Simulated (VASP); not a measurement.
# In3GaAs4 (I-42m) in VASP: settings compared

In3GaAs4 is run at these levels: PBE, r2SCAN; tasks: single point.

All numbers are computed with VASP 6.6.1; they aren't measurements. Logs are shortened: lines on timing, memory, paths and dates and some standing lists are left out, and cuts for length are marked.

## Step 1: The cell of the first run

The structure is tetragonal, space group I-42m (No. 121). Conventional cell: a = 6.077 Å, b = 6.077 Å, c = 12.140 Å, α = 90.00°, β = 90.00°, γ = 90.00°. Ga (site symmetry -42m) has 4 As at 2.51 Å within 3.3 Å. As (site symmetry m) has 1 Ga at 2.51 Å and 3 In at 2.67 to 2.69 Å within 3.3 Å. Within 3.5 Å of In (site symmetry -4) lie 4 As at 2.67 Å. Within 3.5 Å of In (site symmetry -42m) lie 4 As at 2.69 Å.

## Step 2: Single point, PBE

Input file INCAR:

```
SYSTEM = In3GaAs4
  ALGO = Normal
  EDIFF = 1E-6
  ENCUT = 520
  GGA = PE
  ISIF = 2
  ISMEAR = -1
  LASPH = .TRUE.
  LCHARG = .FALSE.
  LREAL = .FALSE.
  LWAVE = .FALSE.
  NBANDS = 46
  NELM = 100
  PREC = Accurate
  SIGMA = 0.02
```

Input file KPOINTS:

```
k-points
0
G
  6 6 6
  0 0 0
```

Input file POSCAR:

```
In3GaAs4
1.0
   -3.0384305579      3.0384305579      6.0699024544
    3.0384305579     -3.0384305579      6.0699024544
    3.0384305579      3.0384305579     -6.0699024544
Ga As In
1 4 3
Direct
    0.0000000000      0.0000000000      0.0000000000
    0.3575207115      0.3575207115      0.4749475594
    0.1174268479      0.6424792885      0.0000000000
    0.8825731521      0.8825731521      0.5250524406
    0.6424792885      0.1174268479      0.0000000000
    0.7500000000      0.2500000000      0.5000000000
    0.5000000000      0.5000000000      0.0000000000
    0.2500000000      0.7500000000      0.5000000000
```

Potentials or basis: VASP PAW PBE potentials, release 64 (Ga_d, As, In_d).

Started as:

```console
cat potpaw_PBE.64/Ga_d/POTCAR potpaw_PBE.64/As/POTCAR potpaw_PBE.64/In_d/POTCAR > POTCAR
mpirun -np 1 vasp_std > vasp.out
```

OUTCAR:

```text
SYSTEM = In3GaAs4
   EDIFF = 1E-6
   ENCUT = 520
   GGA = PE
   ISIF = 2
   ISMEAR = -1
   LASPH = .TRUE.
   LREAL = .FALSE.
   NELM = 100
   PREC = Accurate

 ion  position               nearest neighbor table
   1  0.000  0.000  0.000-   2 2.51   3 2.51   4 2.51   5 2.51
   2  0.358  0.358  0.475-   1 2.51   6 2.67   8 2.67   7 2.69
   3  0.117  0.642  0.000-   1 2.51   8 2.67   6 2.67   7 2.69
   4  0.883  0.883  0.525-   1 2.51   6 2.67   8 2.67   7 2.69
   5  0.642  0.117  0.000-   1 2.51   6 2.67   8 2.67   7 2.69
   6  0.750  0.250  0.500-   3 2.67   4 2.67   5 2.67   2 2.67
   7  0.500  0.500  0.000-   4 2.69   3 2.69   5 2.69   2 2.69
   8  0.250  0.750  0.500-   4 2.67   5 2.67   3 2.67   2 2.67

  LATTYP: Found a body centered tetragonal cell.
 ALAT       =     6.0768611158
 C/A-ratio  =     1.9977097843

  Lattice vectors:

 A1 = (  -3.0384305579,   3.0384305579,   6.0699024544)
 A2 = (   3.0384305579,  -3.0384305579,   6.0699024544)
 A3 = (   3.0384305579,   3.0384305579,  -6.0699024544)

Analysis of symmetry for initial positions (statically):
=====================================================================
 Subroutine PRICEL returns:
 Original cell was already a primitive cell.

 Routine SETGRP: Setting up the symmetry group for a
 body centered tetragonal supercell.

 Subroutine GETGRP returns: Found  8 space group operations
 (whereof  8 operations were pure point group operations)
 out of a pool of 16 trial point group operations.

The static configuration has the point symmetry D_2d.

Analysis of symmetry for dynamics (positions and initial velocities):
=====================================================================
 Subroutine PRICEL returns:
 Original cell was already a primitive cell.

 Routine SETGRP: Setting up the symmetry group for a
 body centered tetragonal supercell.

 Subroutine GETGRP returns: Found  8 space group operations
 (whereof  8 operations were pure point group operations)
 out of a pool of 16 trial point group operations.

The dynamic configuration has the point symmetry D_2d.

 Subroutine INISYM returns: Found  8 space group operations
 (whereof  8 operations are pure point group operations),
 and found     1 'primitive' translations

----------------------------------------------------------------------------------------

                                     Primitive cell

  volume of cell :     224.1508

  direct lattice vectors                    reciprocal lattice vectors
    -3.038430558  3.038430558  6.069902454     0.000000000  0.164558640  0.082373647
     3.038430558 -3.038430558  6.069902454     0.164558640  0.000000000  0.082373647
     3.038430558  3.038430558 -6.069902454     0.164558640  0.164558640  0.000000000

  length of vectors
     7.436923848  7.436923848  7.436923848     0.184024356  0.184024356  0.232721060

  position of ions in fractional coordinates (direct lattice)
     0.000000000  0.000000000  0.000000000
     0.357520712  0.357520712  0.474947559
     0.117426848  0.642479288  0.000000000
     0.882573152  0.882573152  0.525052441
     0.642479288  0.117426848  0.000000000
     0.750000000  0.250000000  0.500000000
     0.500000000  0.500000000  0.000000000
     0.250000000  0.750000000  0.500000000

  ion indices of the primitive-cell ions
   primitive index   ion index
                 1           1
                 2           2
                 3           3
                 4           4
                 5           5
                 6           6
                 7           7
                 8           8

----------------------------------------------------------------------------------------

 KPOINTS: k-points

Automatic generation of k-mesh.
 Grid dimensions read from file:
 generate k-points for:    6    6    6

 Generating k-lattice:

  Cartesian coordinates                     Fractional coordinates (reciprocal lattice)
     0.000000000  0.027426440  0.013728941     0.166666667  0.000000000  0.000000000
     0.027426440  0.000000000  0.013728941     0.000000000  0.166666667  0.000000000
     0.027426440  0.027426440  0.000000000     0.000000000  0.000000000  0.166666667

  Length of vectors
     0.030670726  0.030670726  0.038786843

  Shift w.r.t. Gamma in fractional coordinates (k-lattice)
     0.000000000  0.000000000  0.000000000

 Subroutine IBZKPT returns following result:
 ===========================================

 Found     30 irreducible k-points:

 Following reciprocal coordinates:
            Coordinates               Weight
  0.000000  0.000000  0.000000      1.000000
  0.166667  0.000000  0.000000      8.000000
  0.333333 -0.000000  0.000000      8.000000
  0.500000  0.000000  0.000000      4.000000
  0.166667  0.166667  0.000000      8.000000
  0.333333  0.166667  0.000000     16.000000
[... 16 lines left out ...]
 -0.333333 -0.333333  0.166667      8.000000
 -0.166667 -0.333333  0.166667      8.000000
 [... further k-points ...]
   k-points           NKPTS =     30   k-points in BZ     NKDIM =     30   number of bands    NBANDS=     46
   number of dos      NEDOS =    301   number of ions     NIONS =      8
   total plane-waves  NPLWV = 175616
   dimension x,y,z NGX =    56 NGY =   56 NGZ =   56
   dimension x,y,z NGXF=   112 NGYF=  112 NGZF=  112
   ions per type =               1   4   3
   NGX,Y,Z   is equivalent  to a cutoff of  12.52, 12.52, 12.52 a.u.
   NGXF,Y,Z  is equivalent  to a cutoff of  25.04, 25.04, 25.04 a.u.
 SYSTEM =  In3GaAs4
   PREC   = accura    normal or accurate (medium, high low for compatibility)
   ISTART =      0    job   : 0-new  1-cont  2-samecut
   ICHARG =      2    charge: 1-file 2-atom 10-const
   ISPIN  =      1    spin polarized calculation?
   LNONCOLLINEAR =      F non collinear calculations
   LSORBIT =      F    spin-orbit coupling
   LASPH  =      T    aspherical Exc in radial PAW
   ENCUT  =  520.0 eV  38.22 Ry    6.18 a.u.  13.83 13.83 13.83*2*pi/ulx,y,z
   NELM   =    100;   NELMIN=  2; NELMDL= -5     # of ELM steps
   EDIFF  = 0.1E-05   stopping-criterion for ELM
   LREAL  =      F    real-space projection
   EDIFFG = 0.1E-04   stopping-criterion for IOM
   NSW    =      0    number of steps for IOM
   IBRION =     -1    ionic relax: 0-MD 1-quasi-New 2-CG
   NFREE  =      0    steps in history (QN), initial steepest desc. (CG)
   ISIF   =      2    stress and relaxation
   ISYM   =      2    0-nonsym 1-usesym 2-fastsym
   POTIM  = 0.5000    time-step for ionic-motion
   TEBEG  =    0.0;   TEEND  =   0.0 temperature during run
   PSTRESS=    0.0 pullay stress
   NELECT =      72.0000    total number of electrons
   NUPDOWN=      -1.0000    fix difference up-down
   EMIN   =  10.00;   EMAX   =-10.00  energy-range for DOS
   EFERMI =   0.00;   METHOD = LEGACY
   ISMEAR =    -1;   SIGMA  =   0.02  broadening in eV -4-tet -1-fermi 0-gaus
   EFERMI_NEDOS =   21; number of points for ismear=-14 and -15
   IALGO  =     38    algorithm
   IMIX   =      4    mixing-type and parameters
     AMIX     =   0.40;   BMIX     =  1.00
     AMIX_MAG =   1.60;   BMIX_MAG =  1.00
  volume/ion in A,a.u.               =      28.02       189.08
  Fermi-wavevector in a.u.,A,eV,Ry     =   1.121172  2.118708 17.102884  1.257027
  Thomas-Fermi vector in A             =   2.257824
   LORBIT       =      0    0 simple, 1 ext, 2 COOP (PROOUT), +10 PAW based schemes
   GGA     = PE    functional components
   LHFCALC =     F    Hartree Fock is set to
   AEXX    =    0.0000 exact exchange contribution
   IVDW    =     0    specifies the selected vdW correction
   LEPSILON=     F    determine dielectric tensor
   LRPA    =     F    only Hartree local field effects (RPA)
 non-spin polarized calculation
  energy-cutoff  :      520.00
  volume of cell :      224.15
 maximum number of plane-waves:      6063
   NGX = 27   NGY = 27   NGZ = 27

 number of electron      72.0000018 magnetization

 Free energy of the ion-electron system (eV)
  ---------------------------------------------------
  ext. energy  EPLUGINS =         0.00000000
  ---------------------------------------------------
  free energy    TOTEN  =       -31.37167739 eV

  energy without entropy =      -31.37132042  energy(sigma->0) =      -31.37149891

 E-fermi :   3.8106     XC(G=0):  -8.9437

 val. band max:        3.8038238426   @ k =   0.0000   0.0000   0.0000
 cond. band min:       4.5050758445   @ k =   0.5000   0.5000   0.0000
 fundamental gap:      0.7012520019
 Fermi energy:         3.8105737761

 k-point     1 :       0.0000    0.0000    0.0000
  band No.  band energies     occupation
      1     -10.8970      2.00000
      2     -10.8962      2.00000
      3     -10.8962      2.00000
      4     -10.8253      2.00000
      5     -10.8240      2.00000
      6     -10.5795      2.00000
[... 38 lines left out ...]
     45       8.2004      0.00000
     46       8.2004      0.00000

 k-point     2 :       0.1667    0.0000    0.0000
  band No.  band energies     occupation
      1     -10.8966      2.00000
      2     -10.8959      2.00000
      3     -10.8954      2.00000
      4     -10.8252      2.00000
      5     -10.8240      2.00000
      6     -10.5778      2.00000
[... 38 lines left out ...]
     45       8.1137      0.00000
     46       8.4692      0.00000

 k-point     3 :       0.3333   -0.0000    0.0000
  band No.  band energies     occupation
      1     -10.8961      2.00000
      2     -10.8951      2.00000
      3     -10.8935      2.00000
      4     -10.8252      2.00000
      5     -10.8238      2.00000
      6     -10.5815      2.00000
[... 1018 lines left out ...]
     45       8.6997      0.00000
     46       8.8398      0.00000

 k-point    24 :      -0.1667   -0.3333    0.1667
  band No.  band energies     occupation
      1     -10.8970      2.00000
      2     -10.8967      2.00000
      3     -10.8945      2.00000
      4     -10.8253      2.00000
      5     -10.8240      2.00000
      6     -10.5816      2.00000
[... 38 lines left out ...]
     45       8.1485      0.00000
     46       8.6028      0.00000

 [... further k-points ...]

------------------------ aborting loop because EDIFF is reached ----------------------------------------

  FORCE on cell =-STRESS in cart. coord.  units (eV):
  Direction    XX          YY          ZZ          XY          YZ          ZX
  --------------------------------------------------------------------------------------
  -------------------------------------------------------------------------------------
  Total        0.1038698      0.1038698      0.1035869      0.0000000      0.0000000      0.0000000
  in kB        0.7424369      0.7424369      0.7404147      0.0000000      0.0000000      0.0000000
  external PRESSURE =       0.7417629 kB  Pullay stress =       0.0000000 kB

 VOLUME and BASIS-vectors are now :
 -----------------------------------------------------------------------------
  energy-cutoff  :      520.00
  volume of cell :      224.15
      direct lattice vectors                 reciprocal lattice vectors
    -3.038430558  3.038430558  6.069902454     0.000000000  0.164558640  0.082373647
     3.038430558 -3.038430558  6.069902454     0.164558640  0.000000000  0.082373647
     3.038430558  3.038430558 -6.069902454     0.164558640  0.164558640  0.000000000

 POSITION                                       TOTAL-FORCE (eV/Angst)
 -----------------------------------------------------------------------------------
      0.00000      0.00000      0.00000         0.000000     -0.000000     -0.000000
      1.44310      1.44310      1.45735         0.003777      0.003777      0.004172
      1.59534     -1.59534      4.61256        -0.003777      0.003777     -0.004172
      1.59534      1.59534      7.52725        -0.003777     -0.003777      0.004172
     -1.59534      1.59534      4.61256         0.003777     -0.003777     -0.004172
      0.00000      3.03843      3.03495        -0.000000      0.000000     -0.000000
      0.00000      0.00000      6.06990         0.000000     -0.000000     -0.000000
      3.03843      0.00000      3.03495         0.000000      0.000000     -0.000000
 -----------------------------------------------------------------------------------
    total drift:                                0.000001      0.000001     -0.000001

  FREE ENERGIE OF THE ION-ELECTRON SYSTEM (eV)
  ---------------------------------------------------
  free  energy   TOTEN  =       -31.3716773921 eV

  energy  without entropy=      -31.3713204207  energy(sigma->0) =      -31.37149891
```

Wall time 10 min (1 thread of Intel Xeon Platinum 8259CL at 2.50GHz (Skylake/Cascade Lake), shared host); peak memory 0.61 GiB.

Results:

| Quantity | Value |
| --- | --- |
| Free energy | -31.3717 eV |
| Pressure | 0.1 GPa |
| Largest force | 0.007 eV/Å |
| Band gap on the k mesh | zero (filled and empty bands touch) |

Forces in eV/Å, atoms in the order of the input:
```
Ga   0.000  0.000  0.000
As   0.004  0.004  0.004
As  -0.004  0.004 -0.004
As  -0.004 -0.004  0.004
As   0.004 -0.004 -0.004
In   0.000  0.000  0.000
In   0.000  0.000  0.000
In   0.000  0.000  0.000
```

Levels at points of the mesh, in eV from the Fermi level:
| k point | band 34 | band 35 | band 36 | band 37 | band 38 | band 39 |
| --- | --- | --- | --- | --- | --- | --- |
| (0.00, 0.00, 0.00) | -0.43 | -0.04 | -0.01 | -0.01 | 1.62 | 1.91 |
| (0.50, 0.00, 0.00) | -1.76 | -1.08 | -0.98 | 2.46 | 2.78 | 2.92 |
| (0.50, 0.50, 0.00) | -0.90 | -0.86 | -0.77 | 0.69 | 0.91 | 2.21 |
| (0.50, 0.50, 0.50) | -1.46 | -1.23 | -1.23 | 1.64 | 1.64 | 1.87 |

Caveat: semilocal functionals underestimate gaps, so a narrow gap can read as zero; spin-orbit coupling is left out, which moves the levels of the heavy elements.

[end of part 1 of 2]
